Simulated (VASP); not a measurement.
Here is a VASP 6.6.1 calculation.

INCAR

```
  PREC = Accurate
  ENCUT = 600
  EDIFF = 1E-6
  ISMEAR = 0
  SIGMA = 0.01
  LREAL = F
  LASPH = T
  NELM = 200
  ALGO = Normal
  ISIF = 2
  LWAVE = F
  LCHARG = F
  LMAXMIX = 4
  LDAU = T
  LDAUTYPE = 2
  LDAUL = -1 2 -1
  LDAUU = 0 1.5 0
  LDAUJ = 0 0 0
  LDAUPRINT = 1
  GGA = PE
  NBANDS = 28
  GGA_COMPAT = F
```

The input KPOINTS:

```
Automatic mesh
0
Gamma
  6 6 6
```

The input POSCAR:

```
KNbO3
1.0
    3.9960000000      0.0000000000      0.0000000000
    0.0000000000      3.9960000000      0.0000000000
    0.0000000000      0.0000000000      4.0630000000
K Nb O
1 1 3
Direct
    0.0000000000      0.0000000000      0.0180000000
    0.5000000000      0.5000000000      0.5000000000
    0.5000000000      0.5000000000      0.0440000000
    0.5000000000      0.0000000000      0.5400000000
    0.0000000000      0.5000000000      0.5400000000
```

Potentials or basis: VASP PAW PBE potentials, release 64 (K_sv, Nb_sv, O).

Command:

```sh
$ cat potpaw_PBE.64/K_sv/POTCAR potpaw_PBE.64/Nb_sv/POTCAR potpaw_PBE.64/O/POTCAR > POTCAR
$ mpirun -np 1 vasp_std > vasp.out
```

Q: Predict the band gap on the k mesh.

A: 1.75 eV (least direct gap 2.62 eV).

Q: What does it give for the largest force?

A: 0.530 eV/Å.

Q: Estimate the pressure.

A: 4.2 GPa.

Stress tensor (GPa, compression positive):
```
3.17 0.00 0.00
0.00 3.17 0.00
0.00 0.00 6.14
```

Caveat: the cell stands under pressure. A k mesh can miss the band edges.

Timing: the PBE+U single point behind this (5 atoms in its input) took 64 s of wall time on one MPI rank of AMD EPYC 7R43 (Zen 3). The host was shared with other jobs, which can slow a run.
